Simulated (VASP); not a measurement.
A run of VASP 6.6.1 is set up as follows.

INCAR

```
PREC = Accurate ; ENCUT = 520
EDIFF = 1E-6 ; ISMEAR = 0
SIGMA = 0.01 ; LREAL = False
LASPH = True ; NELM = 100
ALGO = Normal ; ISIF = 2
LWAVE = False ; LCHARG = False
GGA = PS ; NBANDS = 18
```

File KPOINTS:

```
Automatic mesh
0
Gamma
  12 12 8
```

The input POSCAR:

```
P
1.0
    1.6582966275     -5.1521980107      0.0000000000
    1.6582966275      5.1521980107      0.0000000000
    0.0000000000      0.0000000000      4.1978438666
P
4
Direct
    0.8948618108      0.1051381892      0.0729634593
    0.6051381892      0.3948618108      0.5729634593
    0.1051381892      0.8948618108      0.9270365407
    0.3948618108      0.6051381892      0.4270365407
```

Potentials or basis: VASP PAW PBE potentials, release 64 (P).

Run with:

```sh
$ cat potpaw_PBE.64/P/POTCAR > POTCAR
$ mpirun -np 1 vasp_std > vasp.out
```

(1) What does it give for the pressure?

(2) Estimate the band gap on the k mesh.

(3) What does it give for the largest force?

## Answers

(1) -0.1 GPa.

(2) zero (bands 10 and 11 overlap by 0.21 eV).

(3) 0.028 eV/Å.

Caveat: the PAW data sets were made with another functional, which shifts forces and pressure a little.

Timing: the PBEsol single point behind this (4 atoms in its input) needed 92 s on one MPI rank of Intel Xeon 6975P-C (Granite Rapids). The host was shared with other jobs, which can slow a run.
